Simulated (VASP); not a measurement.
# ZnCd2Te3 (P1) in VASP: single point with PBEsol

Aim: the single point of ZnCd2Te3 with PBEsol.

Program: VASP 6.6.1. These are calculated values, not measurements. Logs are shortened: lines on timing, memory, paths and dates and some standing lists are left out, and cuts for length are marked.

**1. The cell of the first run**

The typed cell holds 6 atoms: a = 7.100 Å, b = 7.106 Å, c = 4.168 Å, α = 85.00°, β = 94.97°, γ = 119.34°.

**2. Single point, PBEsol**

File INCAR:

```
SYSTEM = ZnCd2Te3
ALGO = Normal
EDIFF = 1E-6
ENCUT = 500
GGA = PS
GGA_COMPAT = .False.
ISIF = 2
ISMEAR = -1
LASPH = .True.
LCHARG = .False.
LREAL = .False.
LWAVE = .False.
NBANDS = 36
NELM = 120
PREC = Accurate
SIGMA = 0.05
```

File KPOINTS:

```
k-points
0
Gamma
  4 4 6
  0 0 0
```

File POSCAR:

```
ZnCd2Te3
1.0
    3.5893928792     -6.1139287365     -0.3903381955
    3.5848294995      6.1227846573      0.3933264220
    0.0007864175      0.1536065890      4.1648343745
Zn Cd Te
1 2 3
Direct
    0.0410196427      0.0437690400      0.4217719888
    0.7061391205      0.4216477327     -0.0410012895
    0.4197587742      0.7066099422     -0.1268334283
    0.0935440391      0.8087535219     -0.0861394427
    0.8072124017      0.0939576447     -0.0747859658
    0.4165718416      0.4177301989      0.4172874646
```

Potentials or basis: VASP PAW PBE potentials, release 64 (Zn, Cd, Te).

Run with:

```console
> cat potpaw_PBE.64/Zn/POTCAR potpaw_PBE.64/Cd/POTCAR potpaw_PBE.64/Te/POTCAR > POTCAR
> mpirun -np 1 vasp_std > vasp.out
```

OUTCAR:

```text
SYSTEM = ZnCd2Te3
   EDIFF = 1E-6
   ENCUT = 500
   GGA = PS
   ISIF = 2
   ISMEAR = -1
   LASPH = .True.
   LREAL = .False.
   NELM = 120
   PREC = Accurate

 ion  position               nearest neighbor table
   1  0.041  0.044  0.422-   4 2.65   5 2.65   6 2.69   5 2.93   4 2.96
   2  0.706  0.422  0.959-   5 2.77   4 2.78   6 2.91   6 2.91   3 3.49
   3  0.420  0.707  0.873-   4 2.77   5 2.79   6 2.91   6 2.92   2 3.49
   4  0.094  0.809  0.914-   1 2.65   3 2.77   2 2.78   1 2.96   5 3.51
   5  0.807  0.094  0.925-   1 2.65   2 2.77   3 2.79   1 2.93   4 3.51
   6  0.417  0.418  0.417-   1 2.69   3 2.91   2 2.91   2 2.91   3 2.92

  LATTYP: Found a triclinic cell.
 ALAT       =     7.1059271158
 B/A-ratio  =     1.0096118846
 C/A-ratio  =     0.5865056117
 COS(alpha) =     0.0006504304
 COS(beta)  =     0.0871668802
 COS(gamma) =     0.5055706650

  Lattice vectors:

 A1 = (  -3.5848294995,  -6.1227846573,  -0.3933264220)
 A2 = (  -7.1742223787,  -0.0088559208,  -0.0029882265)
 A3 = (  -0.0007864175,  -0.1536065890,  -4.1648343745)

Analysis of symmetry for initial positions (statically):
=====================================================================
 Subroutine PRICEL returns:
 Original cell was already a primitive cell.

 Routine SETGRP: Setting up the symmetry group for a
 triclinic supercell.

 Subroutine GETGRP returns: Found  1 space group operations
 (whereof  1 operations were pure point group operations)
 out of a pool of  2 trial point group operations.

The static configuration has the point symmetry C_1 .

Analysis of symmetry for dynamics (positions and initial velocities):
=====================================================================
 Subroutine PRICEL returns:
 Original cell was already a primitive cell.

 Routine SETGRP: Setting up the symmetry group for a
 triclinic supercell.

 Subroutine GETGRP returns: Found  1 space group operations
 (whereof  1 operations were pure point group operations)
 out of a pool of  2 trial point group operations.

The dynamic configuration has the point symmetry C_1 .

 Subroutine INISYM returns: Found  1 space group operations
 (whereof  1 operations are pure point group operations),
 and found     1 'primitive' translations

[... 101 lines left out ...]
   NELM   =    120;   NELMIN=  2; NELMDL= -5     # of ELM steps
   EDIFF  = 0.1E-05   stopping-criterion for ELM
   LREAL  =      F    real-space projection
   EDIFFG = 0.1E-04   stopping-criterion for IOM
   NSW    =      0    number of steps for IOM
   IBRION =     -1    ionic relax: 0-MD 1-quasi-New 2-CG
   NFREE  =      0    steps in history (QN), initial steepest desc. (CG)
   ISIF   =      2    stress and relaxation
   ISYM   =      2    0-nonsym 1-usesym 2-fastsym
   POTIM  = 0.5000    time-step for ionic-motion
   TEBEG  =    0.0;   TEEND  =   0.0 temperature during run
   PSTRESS=    0.0 pullay stress
   NELECT =      54.0000    total number of electrons
   NUPDOWN=      -1.0000    fix difference up-down
   EMIN   =  10.00;   EMAX   =-10.00  energy-range for DOS
   EFERMI =   0.00;   METHOD = LEGACY
   ISMEAR =    -1;   SIGMA  =   0.05  broadening in eV -4-tet -1-fermi 0-gaus
   EFERMI_NEDOS =   21; number of points for ismear=-14 and -15
   IALGO  =     38    algorithm
   IMIX   =      4    mixing-type and parameters
     AMIX     =   0.40;   BMIX     =  1.00
     AMIX_MAG =   1.60;   BMIX_MAG =  1.00
  volume/ion in A,a.u.               =      30.40       205.13
  Fermi-wavevector in a.u.,A,eV,Ry     =   1.091137  2.061950 16.198821  1.190580
  Thomas-Fermi vector in A             =   2.227376
   LORBIT       =      0    0 simple, 1 ext, 2 COOP (PROOUT), +10 PAW based schemes
   GGA     = PS    functional components
   LHFCALC =     F    Hartree Fock is set to
   AEXX    =    0.0000 exact exchange contribution
   IVDW    =     0    specifies the selected vdW correction
   LEPSILON=     F    determine dielectric tensor
   LRPA    =     F    only Hartree local field effects (RPA)
 non-spin polarized calculation
  energy-cutoff  :      500.00
  volume of cell :      182.38
 maximum number of plane-waves:      4662
 NGX is ok and might be reduce to    54
   NGX = 25   NGY = 25   NGZ = 15

 number of electron      54.0000011 magnetization

 Free energy of the ion-electron system (eV)
  ---------------------------------------------------
  ext. energy  EPLUGINS =         0.00000000
  ---------------------------------------------------
  free energy    TOTEN  =       -16.11252895 eV

  energy without entropy =      -16.11200890  energy(sigma->0) =      -16.11226893

 E-fermi :   3.4534     XC(G=0):  -9.2141

 val. band max:        3.2190762485   @ k =  -0.0000   0.2500   0.0000
 cond. band min:       3.6043009339   @ k =   0.0000   0.0000   0.0000
 fundamental gap:      0.3852246854
 Fermi energy:         3.4533714519

 k-point     1 :       0.0000    0.0000    0.0000
  band No.  band energies     occupation
      1      -8.6992      2.00000
      2      -7.9563      2.00000
      3      -7.5792      2.00000
      4      -5.5200      2.00000
      5      -5.4465      2.00000
      6      -5.3792      2.00000
[... 925 lines left out ...]
     35       8.5546      0.00000
     36       9.1234      0.00000

 [... further k-points ...]

------------------------ aborting loop because EDIFF is reached ----------------------------------------

  FORCE on cell =-STRESS in cart. coord.  units (eV):
  Direction    XX          YY          ZZ          XY          YZ          ZX
  --------------------------------------------------------------------------------------
  -------------------------------------------------------------------------------------
  Total        0.1722742      0.1955763      0.1242634     -0.0036895     -0.0112701     -0.0028781
  in kB        1.5133881      1.7180913      1.0916243     -0.0324116     -0.0990055     -0.0252835
  external PRESSURE =       1.4410346 kB  Pullay stress =       0.0000000 kB

 VOLUME and BASIS-vectors are now :
 -----------------------------------------------------------------------------
  energy-cutoff  :      500.00
  volume of cell :      182.38
      direct lattice vectors                 reciprocal lattice vectors
     3.589392879 -6.113928737 -0.390338195     0.139487732 -0.081860939  0.002992840
     3.584829500  6.122784657  0.393326422     0.139288017  0.081968527 -0.003049448
     0.000786418  0.153606589  4.164834374    -0.000081220 -0.015413299  0.240674072

 POSITION                                       TOTAL-FORCE (eV/Angst)
 -----------------------------------------------------------------------------------
      0.30447      0.08198      1.75781         0.001395     -0.000708     -0.000043
      4.04690     -1.58832      3.88428        -0.004091      0.000797      0.005367
      4.04044      1.89417      3.75067        -0.003449     -0.001734     -0.004698
      3.23573      4.52028      4.08767         0.010943      0.014935      0.008251
      3.23495     -4.21784      3.57523         0.010469     -0.013479     -0.008171
      2.99306      0.07488      1.73963        -0.015267      0.000190     -0.000706
 -----------------------------------------------------------------------------------
    total drift:                               -0.000226     -0.000112      0.001426

  FREE ENERGIE OF THE ION-ELECTRON SYSTEM (eV)
  ---------------------------------------------------
  free  energy   TOTEN  =       -16.1125289527 eV

  energy  without entropy=      -16.1120089012  energy(sigma->0) =      -16.11226893
```

OSZICAR:

```text
N       E                     dE             d eps       ncg     rms          rms(c)
DAV:   1     0.362730888740E+03    0.36273E+03   -0.23276E+04  3744   0.137E+03
DAV:   2     0.116571468238E+02   -0.35107E+03   -0.33853E+03  3836   0.330E+02
DAV:   3    -0.162746013668E+02   -0.27932E+02   -0.27662E+02  4388   0.967E+01
DAV:   4    -0.169176950507E+02   -0.64309E+00   -0.64186E+00  4336   0.132E+01
DAV:   5    -0.169323774550E+02   -0.14682E-01   -0.14682E-01  4588   0.191E+00    0.959E+00
DAV:   6    -0.161585602862E+02    0.77382E+00   -0.19589E+00  4452   0.179E+01    0.773E+00
DAV:   7    -0.161178956671E+02    0.40665E-01   -0.71617E-01  4276   0.498E+00    0.314E+00
DAV:   8    -0.161130651216E+02    0.48305E-02   -0.53324E-02  4024   0.215E+00    0.910E-01
DAV:   9    -0.161124994877E+02    0.56563E-03   -0.33904E-03  4316   0.476E-01    0.332E-01
DAV:  10    -0.161125020646E+02   -0.25769E-05   -0.70425E-04  3992   0.183E-01    0.879E-02
DAV:  11    -0.161125419903E+02   -0.39926E-04   -0.25440E-04  4180   0.130E-01    0.464E-02
DAV:  12    -0.161125280848E+02    0.13906E-04   -0.53569E-05  4072   0.649E-02    0.265E-02
DAV:  13    -0.161125289527E+02   -0.86791E-06   -0.42916E-06  3792   0.108E-02
   1 F= -.16112529E+02 E0= -.16112269E+02  d E =-.520051E-03
```

Wall time 6.5 min (1 thread of Oxide Virtual Turin-like, shared host); peak memory 0.44 GiB.

What came out:

```
Free energy            : -16.1125 eV
Pressure               : 0.1 GPa
Largest force          : 0.020 eV/Å
Band gap on the k mesh : 0.39 eV (least direct gap 0.49 eV)
```

Forces on the atoms (eV/Å):
```
Zn   0.001 -0.001  0.000
Cd  -0.004  0.001  0.005
Cd  -0.003 -0.002 -0.005
Te   0.011  0.015  0.008
Te   0.010 -0.013 -0.008
Te  -0.015  0.000 -0.001
```

Caveat: semilocal functionals underestimate gaps, and a narrow one can read as zero; the PAW data sets were made with another functional, which shifts forces and pressure a little; spin-orbit coupling is left out, which moves the levels of the heavy elements.
